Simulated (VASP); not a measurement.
Set up this calculation in VASP 6.6.1, as the native input.

* Task: single point
* Functional: PBE
* Potentials or basis: VASP PAW PBE potentials, release 64 (Cl, I, Li_sv)
* Cutoff: 520 eV
* k mesh: 6 × 6 × 6
* Occupations: gaussian, width 0.01 eV
* Spin: no spin polarisation
* Dipole correction: no
* Further INCAR settings: ALGO = Normal; EDIFF = 1e-06; NBANDS = 18

The structure of Li2ICl lies in POSCAR:

```
Li2ICl
1.0
    2.0339523475      1.1743029353      6.5829866884
   -2.0339523475      1.1743029353      6.5829866884
    0.0000000000     -2.3486058707      6.5829866884
Cl I Li
1 1 2
Direct
    1.0000000000      0.0000000000      0.0000000000
    0.5000000000      0.5000000000      0.5000000000
    0.2601449346      0.2601449346      0.2601449346
    0.7398550654      0.7398550654      0.7398550654
```

These files were run (other wordings do the same):

INCAR

```
PREC = Accurate ; ENCUT = 520
EDIFF = 1E-6 ; ISMEAR = 0
SIGMA = 0.01 ; LREAL = False
LASPH = True ; NELM = 60
ALGO = Normal ; ISIF = 2
LWAVE = False ; LCHARG = True
GGA = PE ; LELF = True
LVHAR = True ; NBANDS = 18
```

KPOINTS

```
Automatic mesh
0
Gamma
  6 6 6
```

Potentials or basis: VASP PAW PBE potentials, release 64 (Cl, I, Li_sv).

Run with:

```console
$ cat potpaw_PBE.64/Cl/POTCAR potpaw_PBE.64/I/POTCAR potpaw_PBE.64/Li_sv/POTCAR > POTCAR
$ mpirun -np 1 vasp_std > vasp.out
```

Results of the run:

- Largest force: 0.025 eV/Å
- Band gap on the k mesh: 3.33 eV

Caveat: spin-orbit coupling is left out, which moves the levels of the heavy elements.

It took 120 s on 1 thread of AMD EPYC 7R13 Processor (Zen 3) (shared host), peak memory 0.37 GiB.
